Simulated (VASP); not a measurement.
Here is a VASP 6.6.1 calculation.

File INCAR:

```
SYSTEM = C
ALGO     = Normal         ! electronic algorithm
DIPOL    = 0.5 0.5 0.500
EDIFF    = 1E-6           ! SCF threshold, eV
ENCUT    = 520            ! plane-wave cutoff, eV
GGA      = PS             ! functional
IDIPOL   = 3            
ISIF     = 2              ! what is computed and relaxed
ISMEAR   = 0              ! smearing method
LASPH    = .TRUE.         ! aspherical terms in the spheres
LCHARG   = .FALSE.        ! write CHGCAR
LDIPOL   = .TRUE.       
LREAL    = Auto         
LWAVE    = .FALSE.        ! write WAVECAR
NBANDS   = 66             ! bands
NELM     = 100            ! most SCF steps
PREC     = Accurate       ! precision mode
SIGMA    = 0.1            ! smearing width, eV
```

KPOINTS

```
k-points
0
G
  14 5 1
  0 0 0
```

Contents of POSCAR:

```
C
1.0
    2.4587444254      0.0000000000      0.0000000000
   -1.2289376231      7.6288960467      0.0000000000
    0.0000000000      0.0000000000     25.9064941272
C
24
Direct
    0.6978024571      0.1460681947      0.2895027001
    0.1978373504      0.6461380060      0.2895086763
    0.6848237541      0.6201621047      0.3158218804
    0.1847888608      0.1200922935      0.3158159042
    0.1586778608      0.0681449612      0.3684377840
    0.6587127541      0.5682147725      0.3684437602
    0.1456991578      0.5422388712      0.3947569643
    0.6456642645      0.0421690599      0.3947509881
    0.6195532646      0.9902217277      0.4473728679
    0.1195881579      0.4902915390      0.4473788441
    0.6065745615      0.4643156377      0.4736920482
    0.1065396682      0.9642458264      0.4736860720
    0.0804286683      0.9122984942      0.5263079518
    0.5804635616      0.4123683054      0.5263139280
    0.0674499652      0.3863924042      0.5526271321
    0.5674150720      0.8863225929      0.5526211559
    0.5413040720      0.8343752607      0.6052430357
    0.0413389653      0.3344450719      0.6052490119
    0.5283253690      0.3084691707      0.6315622160
    0.0282904757      0.8083993594      0.6315562398
    0.0021794757      0.7564520271      0.6841781196
    0.5022143690      0.2565218384      0.6841840958
    0.9892007727      0.2305459371      0.7104972999
    0.4891658794      0.7304761259      0.7104913237
```

Potentials or basis: VASP PAW PBE potentials, release 64 (C).

The run is started by

```bash
$ cat potpaw_PBE.64/C/POTCAR > POTCAR
$ mpirun -np 1 vasp_std > vasp.out
```

Predict the largest force.

2.797 eV/Å.

Predict the band gap on the k mesh.

zero (bands 48 and 49 overlap by 0.16 eV).

Forces on the atoms (eV/Å):
```
C   -0.002 -0.483  1.761
C   -0.002 -0.482  1.761
C    0.012  0.734 -2.698
C    0.013  0.733 -2.699
C    0.000 -0.261  0.940
C    0.000 -0.261  0.939
C    0.003  0.059 -0.212
C    0.003  0.059 -0.212
C    0.001 -0.044  0.149
C    0.002 -0.045  0.150
C    0.002  0.022 -0.088
C    0.002  0.021 -0.087
C   -0.002 -0.022  0.088
C   -0.002 -0.021  0.087
C   -0.001  0.044 -0.149
C   -0.002  0.045 -0.150
C   -0.003 -0.059  0.212
C   -0.003 -0.059  0.212
C    0.000  0.261 -0.940
C    0.000  0.261 -0.939
C   -0.012 -0.734  2.698
C   -0.013 -0.733  2.699
C    0.002  0.483 -1.761
C    0.002  0.482 -1.761
```

Caveat: the PAW data sets were made with another functional, which shifts forces and pressure a little.

The PBEsol single point behind this (24 atoms in its input) took 21 min on one MPI rank of Intel Xeon 6975P-C (Granite Rapids). The host was shared with other jobs, which can slow a run.
